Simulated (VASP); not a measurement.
# Ti in VASP: notebook

The runs below take Ti through single point, with LDA.

Everything below comes from runs of VASP 6.6.1. Logs are shortened: lines on timing, memory, paths and dates and some standing lists are left out, and cuts for length are marked.

**1. The cell of the first run**

The cell holds a slab with vacuum, 6 atoms: a = 2.770 Å, b = 4.451 Å, c = 23.356 Å, α = 90.00°, β = 90.00°, γ = 90.00°.

**2. Single point, LDA**

The input, INCAR:

```
SYSTEM = Ti
  ALGO = Normal
  DIPOL = 0.5 0.5 0.308
  EDIFF = 1E-6
  ENCUT = 400
  GGA_COMPAT = .False.
  IDIPOL = 3
  ISIF = 2
  ISMEAR = 0
  LASPH = .True.
  LCHARG = .False.
  LDIPOL = .True.
  LREAL = .False.
  LWAVE = .False.
  NBANDS = 45
  NELM = 120
  NELMDL = -8
  PREC = Accurate
  SIGMA = 0.1
```

The input, KPOINTS:

```
k-points
0
Gamma
  10 6 1
  0 0 0
```

The input, POSCAR:

```
Ti
1.0
    2.7704590407      0.0000000000      0.0000000000
    0.0000000000      4.4509686743      0.0000000000
    0.0000000000      0.0000000000     23.3558060467
Ti
6
Direct
    0.5000000000      0.0000000000      0.1712636246
    0.0000000000      0.5000000000      0.2262770966
    0.5000000000      0.0000000000      0.2812905686
    0.5000000000      0.5000000000      0.3369095316
    0.0000000000      0.0000000000      0.3915000020
    0.5000000000      0.5000000000      0.4433932199
```

Potentials or basis: VASP PAW LDA potentials, release 64 (Ti_sv).

On the command line:

```console
cat potpaw_LDA.64/Ti_sv/POTCAR > POTCAR
mpirun -np 1 vasp_std > vasp.out
```

OUTCAR:

```text
SYSTEM = Ti
   EDIFF = 1E-6
   ENCUT = 400
   ISIF = 2
   ISMEAR = 0
   LASPH = .True.
   LREAL = .False.
   NELM = 120
   NELMDL = -8
   PREC = Accurate

 ion  position               nearest neighbor table
   1  0.500  0.000  0.171-   3 2.57   2 2.92   2 2.92   2 2.92   2 2.92
   2  0.000  0.500  0.226-   1 2.92   3 2.92   1 2.92   3 2.92   1 2.92   3 2.92   1 2.92   3 2.92

   3  0.500  0.000  0.281-   1 2.57   4 2.58   4 2.58   2 2.92   2 2.92   2 2.92   2 2.92
   4  0.500  0.500  0.337-   6 2.49   3 2.58   3 2.58   5 2.92   5 2.92   5 2.92   5 2.92
   5  0.000  0.000  0.392-   6 2.89   6 2.89   6 2.89   6 2.89   4 2.92   4 2.92   4 2.92   4 2.92

   6  0.500  0.500  0.443-   4 2.49   5 2.89   5 2.89   5 2.89   5 2.89

  LATTYP: Found a simple orthorhombic cell.
 ALAT       =     2.7704590407
 B/A-ratio  =     1.6065816563
 C/A-ratio  =     8.4303018755

  Lattice vectors:

 A1 = (   2.7704590407,   0.0000000000,   0.0000000000)
 A2 = (   0.0000000000,   4.4509686743,   0.0000000000)
 A3 = (   0.0000000000,   0.0000000000,  23.3558060467)

Analysis of symmetry for initial positions (statically):
=====================================================================
 Subroutine PRICEL returns:
 Original cell was already a primitive cell.

 Routine SETGRP: Setting up the symmetry group for a
 simple orthorhombic supercell.

 Subroutine GETGRP returns: Found  4 space group operations
 (whereof  4 operations were pure point group operations)
 out of a pool of  8 trial point group operations.

The static configuration has the point symmetry C_2v.

Analysis of symmetry for dynamics (positions and initial velocities):
=====================================================================
 Subroutine PRICEL returns:
 Original cell was already a primitive cell.

 Routine SETGRP: Setting up the symmetry group for a
 simple orthorhombic supercell.

 Subroutine GETGRP returns: Found  4 space group operations
 (whereof  4 operations were pure point group operations)
 out of a pool of  8 trial point group operations.

The dynamic configuration has the point symmetry C_2v.

 Subroutine INISYM returns: Found  4 space group operations
 (whereof  4 operations are pure point group operations),
 and found     1 'primitive' translations

----------------------------------------------------------------------------------------

                                     Primitive cell

  volume of cell :     288.0057

  direct lattice vectors                    reciprocal lattice vectors
     2.770459041  0.000000000  0.000000000     0.360951014  0.000000000  0.000000000
     0.000000000  4.450968674  0.000000000     0.000000000  0.224670195  0.000000000
     0.000000000  0.000000000 23.355806047     0.000000000  0.000000000  0.042815906

  length of vectors
     2.770459041  4.450968674 23.355806047     0.360951014  0.224670195  0.042815906

  position of ions in fractional coordinates (direct lattice)
     0.500000000  0.000000000  0.171263625
     0.000000000  0.500000000  0.226277097
     0.500000000  0.000000000  0.281290569
     0.500000000  0.500000000  0.336909532
     0.000000000  0.000000000  0.391500002
     0.500000000  0.500000000  0.443393220

  ion indices of the primitive-cell ions
   primitive index   ion index
                 1           1
                 2           2
                 3           3
                 4           4
                 5           5
                 6           6

----------------------------------------------------------------------------------------

 KPOINTS: k-points

Automatic generation of k-mesh.
 Grid dimensions read from file:
 generate k-points for:   10    6    1

 Generating k-lattice:

  Cartesian coordinates                     Fractional coordinates (reciprocal lattice)
     0.036095101  0.000000000  0.000000000     0.100000000  0.000000000  0.000000000
     0.000000000  0.037445033  0.000000000     0.000000000  0.166666667  0.000000000
     0.000000000  0.000000000  0.042815906     0.000000000  0.000000000  1.000000000

  Length of vectors
     0.036095101  0.037445033  0.042815906

  Shift w.r.t. Gamma in fractional coordinates (k-lattice)
     0.000000000  0.000000000  0.000000000

 Subroutine IBZKPT returns following result:
 ===========================================

 Found     24 irreducible k-points:

 Following reciprocal coordinates:
            Coordinates               Weight
  0.000000  0.000000  0.000000      1.000000
  0.100000  0.000000  0.000000      2.000000
  0.200000  0.000000  0.000000      2.000000
  0.300000  0.000000  0.000000      2.000000
  0.400000  0.000000  0.000000      2.000000
  0.500000  0.000000  0.000000      1.000000
[... 16 lines left out ...]
  0.400000  0.500000  0.000000      2.000000
  0.500000  0.500000  0.000000      1.000000
   k-points           NKPTS =     24   k-points in BZ     NKDIM =     24   number of bands    NBANDS=     45
   number of dos      NEDOS =    301   number of ions     NIONS =      6
   total plane-waves  NPLWV =  86400
   dimension x,y,z NGX =    18 NGY =   30 NGZ =  160
   dimension x,y,z NGXF=    36 NGYF=   60 NGZF=  320
   ions per type =               6
   NGX,Y,Z   is equivalent  to a cutoff of  10.80, 11.21, 11.39 a.u.
   NGXF,Y,Z  is equivalent  to a cutoff of  21.60, 22.41, 22.78 a.u.
 SYSTEM =  Ti
   PREC   = accura    normal or accurate (medium, high low for compatibility)
   ISTART =      0    job   : 0-new  1-cont  2-samecut
   ICHARG =      2    charge: 1-file 2-atom 10-const
   ISPIN  =      1    spin polarized calculation?
   LNONCOLLINEAR =      F non collinear calculations
   LSORBIT =      F    spin-orbit coupling
   LASPH  =      T    aspherical Exc in radial PAW
   ENCUT  =  400.0 eV  29.40 Ry    5.42 a.u.   4.52  7.26 38.09*2*pi/ulx,y,z
   NELM   =    120;   NELMIN=  2; NELMDL= -8     # of ELM steps
   EDIFF  = 0.1E-05   stopping-criterion for ELM
   LREAL  =      F    real-space projection
   EDIFFG = 0.1E-04   stopping-criterion for IOM
   NSW    =      0    number of steps for IOM
   IBRION =     -1    ionic relax: 0-MD 1-quasi-New 2-CG
   NFREE  =      0    steps in history (QN), initial steepest desc. (CG)
   ISIF   =      2    stress and relaxation
   ISYM   =      2    0-nonsym 1-usesym 2-fastsym
   POTIM  = 0.5000    time-step for ionic-motion
   TEBEG  =    0.0;   TEEND  =   0.0 temperature during run
   PSTRESS=    0.0 pullay stress
   NELECT =      72.0000    total number of electrons
   NUPDOWN=      -1.0000    fix difference up-down
   EMIN   =  10.00;   EMAX   =-10.00  energy-range for DOS
   EFERMI =   0.00;   METHOD = LEGACY
   ISMEAR =     0;   SIGMA  =   0.10  broadening in eV -4-tet -1-fermi 0-gaus
   EFERMI_NEDOS =   21; number of points for ismear=-14 and -15
   IALGO  =     38    algorithm
   IMIX   =      4    mixing-type and parameters
     AMIX     =   0.40;   BMIX     =  1.00
     AMIX_MAG =   1.60;   BMIX_MAG =  1.00
  volume/ion in A,a.u.               =      48.00       323.93
  Fermi-wavevector in a.u.,A,eV,Ry     =   1.031301  1.948876 14.470898  1.063581
  Thomas-Fermi vector in A             =   2.165442
   LORBIT       =      0    0 simple, 1 ext, 2 COOP (PROOUT), +10 PAW based schemes
   GGA     = CA    functional components
   LHFCALC =     F    Hartree Fock is set to
   AEXX    =    0.0000 exact exchange contribution
   IVDW    =     0    specifies the selected vdW correction
   LEPSILON=     F    determine dielectric tensor
   LRPA    =     F    only Hartree local field effects (RPA)
 non-spin polarized calculation
 Gauss-broadening in eV      SIGMA  =   0.10
  energy-cutoff  :      400.00
  volume of cell :      288.01
 maximum number of plane-waves:      5295
   NGX =  9   NGY = 15   NGZ = 77

 dipolmoment           0.000000      0.000000     -0.005468 electrons x Angstroem

 number of electron      72.0000013 magnetization

 dipolmoment           0.000000      0.000000      0.004222 electrons x Angstroem

 Free energy of the ion-electron system (eV)
  ---------------------------------------------------
  ext. energy  EPLUGINS =         0.00000000
  ---------------------------------------------------
  free energy    TOTEN  =       -47.47657516 eV

  energy without entropy =      -47.42900525  energy(sigma->0) =      -47.45279020

 E-fermi :   0.5920     XC(G=0):  -5.0856

 val. band max:        0.5722871948   @ k =   0.1000   0.1667   0.0000
 cond. band min:       0.5966673710   @ k =   0.3000   0.5000   0.0000
 fundamental gap:      0.0243801762
 Fermi energy:         0.5920168460

 k-point     1 :       0.0000    0.0000    0.0000
  band No.  band energies     occupation
      1     -55.5637      2.00000
      2     -55.5203      2.00000
      3     -55.3709      2.00000
      4     -55.3404      2.00000
      5     -55.1384      2.00000
      6     -54.9819      2.00000
[... 37 lines left out ...]
     44       1.7843      0.00000
     45       2.2771      0.00000

 k-point     2 :       0.1000    0.0000    0.0000
  band No.  band energies     occupation
      1     -55.5557      2.00000
      2     -55.5118      2.00000
      3     -55.3640      2.00000
      4     -55.3343      2.00000
      5     -55.1323      2.00000
      6     -54.9750      2.00000
[... 37 lines left out ...]
     44       1.7721      0.00000
     45       2.0614      0.00000

 k-point     3 :       0.2000    0.0000    0.0000
  band No.  band energies     occupation
      1     -55.5346      2.00000
      2     -55.4893      2.00000
      3     -55.3460      2.00000
      4     -55.3182      2.00000
      5     -55.1165      2.00000
      6     -54.9568      2.00000
[... 997 lines left out ...]
     44       1.9239      0.00000
     45       2.0243      0.00000

 k-point    24 :       0.5000    0.5000    0.0000
  band No.  band energies     occupation
      1     -55.4786      2.00000
      2     -55.4289      2.00000
      3     -55.2991      2.00000
      4     -55.2760      2.00000
      5     -55.0172      2.00000
      6     -54.9686      2.00000
[... 37 lines left out ...]
     44       1.8588      0.00000
     45       2.1401      0.00000

------------------------ aborting loop because EDIFF is reached ----------------------------------------

 vacuum level on the upper side and lower side of the slab       (xc-potential included)        -0.234        -0.295

  FORCE on cell =-STRESS in cart. coord.  units (eV):
  Direction    XX          YY          ZZ          XY          YZ          ZX
  --------------------------------------------------------------------------------------
  -------------------------------------------------------------------------------------
  Total       -4.5160165     -6.3664882     -1.5708323      0.0000000      0.0000000      0.0000000
  in kB      -25.1226222    -35.4168060     -8.7385479      0.0000000      0.0000000      0.0000000
  external PRESSURE =     -23.0926587 kB  Pullay stress =       0.0000000 kB

 VOLUME and BASIS-vectors are now :
 -----------------------------------------------------------------------------
  energy-cutoff  :      400.00
  volume of cell :      288.01
      direct lattice vectors                 reciprocal lattice vectors
     2.770459041  0.000000000  0.000000000     0.360951014  0.000000000  0.000000000
     0.000000000  4.450968674  0.000000000     0.000000000  0.224670195  0.000000000
     0.000000000  0.000000000 23.355806047     0.000000000  0.000000000  0.042815906

 POSITION                                       TOTAL-FORCE (eV/Angst)
 -----------------------------------------------------------------------------------
      1.38523      0.00000      4.00000         0.000000      0.000000      0.391392
      0.00000      2.22548      5.28488         0.000000      0.000000     -0.072128
      1.38523      0.00000      6.56977         0.000000      0.000000     -0.313640
      1.38523      2.22548      7.86879         0.000000      0.000000      0.021181
      0.00000      0.00000      9.14380         0.000000      0.000000     -0.020644
      1.38523      2.22548     10.35581         0.000000      0.000000     -0.006162
 -----------------------------------------------------------------------------------
    total drift:                                0.000000      0.000000      0.000569

  FREE ENERGIE OF THE ION-ELECTRON SYSTEM (eV)
  ---------------------------------------------------
  free  energy   TOTEN  =       -47.4765751559 eV

  energy  without entropy=      -47.4290052508  energy(sigma->0) =      -47.45279020

 vacuum level on the upper side and lower side of the slab         4.114         4.051
```

It took 8 min on 1 thread of Intel Xeon 8481C, shared host; peak memory 0.31 GiB.

What came out:

```
Free energy            : -47.4766 eV
Largest force          : 0.391 eV/Å
Band gap on the k mesh : zero (bands 36 and 37 overlap by 0.17 eV)
```

Forces in eV/Å, atoms in the order of the input:
```
Ti   0.000  0.000  0.391
Ti   0.000  0.000 -0.072
Ti   0.000  0.000 -0.314
Ti   0.000  0.000  0.021
Ti   0.000  0.000 -0.021
Ti   0.000  0.000 -0.006
```

**3. Single point, LDA**

This run uses another cell than the first one.

The input, INCAR:

```
SYSTEM = Ti
PREC     = Accurate       ! precision mode
ENCUT    = 400            ! plane-wave cutoff, eV
EDIFF    = 1E-6           ! SCF threshold, eV
ISMEAR   = 0              ! smearing method
SIGMA    = 0.1            ! smearing width, eV
LREAL    = .False.        ! projectors in reciprocal space
LASPH    = .True.         ! aspherical terms in the spheres
NELM     = 120            ! most SCF steps
ALGO     = Normal         ! electronic algorithm
ISIF     = 2              ! what is computed and relaxed
LWAVE    = .False.        ! write WAVECAR
LCHARG   = .False.        ! write CHGCAR
LDIPOL   = .True.       
IDIPOL   = 3            
DIPOL    = 0.5 0.5 0.330
GGA      = CA             ! functional
NBANDS   = 45             ! bands
GGA_COMPAT= .False.      
NELMDL   = -8
```

The input, KPOINTS:

```
regular mesh
0
Gamma
  10 6 1
  0 0 0
```

The input, POSCAR:

```
Ti
1.0
    2.7704590384      0.0000000000      0.0000000000
    0.0000000000      4.4509686773      0.0000000000
    0.0000000000      0.0000000000     21.8558060451
Ti
6
Direct
    0.5000000000      0.0000000000      0.1830177296
    0.0000000000      0.5000000000      0.2418068669
    0.5000000000      0.0000000000      0.3005960042
    0.5000000000      0.5000000000      0.3600321898
    0.0000000000      0.0000000000      0.4183692928
    0.5000000000      0.5000000000      0.4738240275
```

Potentials or basis: VASP PAW LDA potentials, release 64 (Ti_sv).

On the command line:

```console
cat potpaw_LDA.64/Ti_sv/POTCAR > POTCAR
mpirun -np 1 vasp_std > vasp.out
```

Wall time 11 min (1 thread of Intel Xeon 8481C, shared host); peak memory 0.3 GiB.

The run converged. Its results:

```yaml
Free_energy: -47.4764 eV
Largest_force: 0.391 eV/Å
Band_gap_on_the_k_mesh: zero (bands 36 and 37 overlap by 0.17 eV)
```

Forces in eV/Å, atoms in the order of the input:
```
Ti   0.000  0.000  0.391
Ti   0.000  0.000 -0.072
Ti   0.000  0.000 -0.313
Ti   0.000  0.000  0.020
Ti   0.000  0.000 -0.020
Ti   0.000  0.000 -0.006
```

Levels at points of the mesh, in eV from the Fermi level:
```
           k point  band 33  band 34  band 35  band 36  band 37  band 38  band 39  band 40
(0.00, 0.00, 0.00)    -0.71    -0.61    -0.18     0.07     0.08     0.11     0.34     0.39
(0.50, 0.00, 0.00)    -0.83    -0.82    -0.72    -0.27     0.08     0.36     0.54     0.70
(0.00, 0.50, 0.00)    -0.52    -0.51    -0.31    -0.30     0.26     0.26     0.38     0.41
(0.50, 0.50, 0.00)    -0.71    -0.70    -0.17    -0.17     0.65     0.76     0.77     0.79
```

The gap in the log of VASP goes by the Fermi energy; the results here count the filled bands.